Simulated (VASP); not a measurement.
Input of a VASP 6.6.1 run:

File INCAR:

```
PREC = Accurate
ENCUT = 520
EDIFF = 1E-6
ISMEAR = -1
SIGMA = 0.039
LREAL = Auto
LASPH = True
NELM = 80
ALGO = Normal
ISIF = 2
LWAVE = False
LCHARG = False
GGA = PE
NBANDS = 86
```

File KPOINTS:

```
Automatic mesh
0
Gamma
  2 2 2
```

POSCAR

```
InAs
1.0
    7.0730821581      0.0000000000      0.0000000000
    0.0000000000      7.0730821581      0.0000000000
    0.0000000000      0.0000000000      7.0730821581
In As
8 8
Direct
   -0.0009496567      0.0048694472      0.0047857496
   -0.0128631335     -0.0099332934      0.5042066415
   -0.0227233328      0.5139923330     -0.0028233802
   -0.0064482497      0.4961630477      0.5024683611
    0.5321165393     -0.0079586238      0.0098047780
    0.5149600865      0.0043391268      0.4893624763
    0.4999311362      0.4951263002     -0.0021632719
    0.5093373609      0.4996958781      0.4917345681
    0.2546712960      0.2431854970      0.2457536843
    0.2559515017      0.2542660978      0.7495558346
    0.2333111596      0.7531658591      0.2637845791
    0.2624826007      0.7583617552      0.7460924222
    0.7351936375      0.2417558515      0.2628738022
    0.7266407890      0.2468246460      0.7390558858
    0.7595171214      0.7570996463      0.2485339433
    0.7517565725      0.7510194115      0.7483717680
```

Potentials or basis: VASP PAW PBE potentials, release 64 (In_d, As).

Command:

```bash
$ cat potpaw_PBE.64/In_d/POTCAR potpaw_PBE.64/As/POTCAR > POTCAR
$ mpirun -np 1 vasp_std > vasp.out
```

Estimate the largest force.

0.895 eV/Å.

Predict the band gap on the k mesh.

zero (band 72 reaches 7.89 eV, above the bottom of band 73 at 6.97 eV).

What does it give for the pressure?

2.9 GPa.

Forces in eV/Å, atoms in the order of the input:
```
In   0.352  0.198 -0.181
In   0.434  0.285  0.136
In   0.400 -0.320  0.012
In   0.285 -0.184 -0.007
In  -0.710 -0.044 -0.334
In  -0.755 -0.345  0.333
In  -0.306  0.114  0.093
In  -0.335  0.308  0.008
As  -0.028 -0.069 -0.050
As  -0.029 -0.068 -0.093
As   0.169 -0.089  0.160
As   0.317  0.199  0.018
As   0.355  0.308 -0.031
As   0.035 -0.099  0.114
As  -0.218 -0.149  0.054
As   0.034 -0.044 -0.232
```

Caveat: the k points lie up to 0.44 Å⁻¹ apart; spin-orbit coupling is left out, which moves the levels of the heavy elements.

Time and hardware: the PBE single point behind this (16 atoms in its input) took 6.7 min of wall time on one MPI rank of Intel Xeon Platinum 8259CL (Skylake/Cascade Lake). The host was shared with other jobs, which can slow a run.
